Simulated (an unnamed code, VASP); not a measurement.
**Zn5O in VASP and in the unnamed code**

Contents of INCAR:

```
SYSTEM = Zn5O
PREC = Accurate ; ENCUT = 520
EDIFF = 1E-6 ; ISMEAR = 0
SIGMA = 0.1 ; LREAL = .FALSE.
LASPH = .TRUE. ; NELM = 60
ALGO = Normal ; ISIF = 2
LWAVE = .FALSE. ; LCHARG = .TRUE.
GGA = PE ; LELF = .TRUE.
LVHAR = .TRUE. ; NBANDS = 42
```

The input KPOINTS:

```
Automatic mesh
0
G
  6 6 4
  0 0 0
```

The input POSCAR:

```
Zn5O
1.0
    4.0528827300      0.0000000000      0.0000000000
   -2.0264413600      3.5098994000      0.0000000000
    0.0000000000      0.0000000000      6.2172345100
Zn O
5 1
Direct
    0.0000000000      0.0000000000      0.8998528300
    0.5000000000      0.0000000000      0.7314196300
    0.0000000000      0.5000000000      0.7314196300
    0.5000000000      0.5000000000      0.7314196300
    0.0000000000      0.0000000000      0.4164575500
    0.0000000000      0.0000000000      0.1396592500
```

Input for the unnamed code:

```yaml
crystal:
  lattice:
    - [4.05288273, 0.0, 0.0]
    - [-2.02644136, 3.5098994, 0.0]
    - [0.0, 0.0, 6.21723451]
  atoms:
    - { symbol: Zn, position: [0.0, 0.0, 0.89985283] }
    - { symbol: Zn, position: [0.5, 0.0, 0.73141963] }
    - { symbol: Zn, position: [0.0, 0.5, 0.73141963] }
    - { symbol: Zn, position: [0.5, 0.5, 0.73141963] }
    - { symbol: Zn, position: [0.0, 0.0, 0.41645755] }
    - { symbol: O, position: [0.0, 0.0, 0.13965925] }
basis:
  ecutwfc: 420
kpoints:
  mp_grid: { grid: [6, 6, 4] }
hamiltonian:
  xc: pbe
scf:
  occupations: { method: gaussian, width: 0.1 }
  lower_state_search: "off"
output:
  forces: true
  stress: true
  eigenvalues: true
```

Alike in both runs: task single point; functional PBE; k mesh 6 × 6 × 4; occupations gaussian, width 0.1 eV; no spin polarisation.

```csv
,VASP,unnamed code
version,VASP 6.6.1,unnamed code
potentials or method,"VASP PAW PBE potentials, release 64 (Zn, O)","scalar-relativistic, plane waves, PAW"
plane-wave cutoff (eV),520,420
valence electrons in the cell,66,66
```

The unnamed code gave:

* gap on the k mesh at the Fermi level (eV): none
* rms of the force components (eV/Å): 3.743

Problem. Which values does VASP return?

Solution. gap on the k mesh at the Fermi level (eV): none; rms of the force components (eV/Å): 3.886.

Atom by atom the forces differ by 0.148 eV/Å (rms over components). A gap of «none» marks a metal or a gap that the smearing closes.

How long it took:

- unnamed code: 14 s of wall time on 1 thread of an Intel Xeon at 2.5 GHz (Skylake/Cascade Lake), started by `dft run input.yaml --threads 1 --pin off --max-ram 2560MiB --backend cpu --events-out ev --progress --plain --runs-dir out`.

Each run was timed once on a host shared with other jobs, which can slow it. A run may also have computed things that aren't shown. The unnamed code was a development build. These times show the scale of the cost.
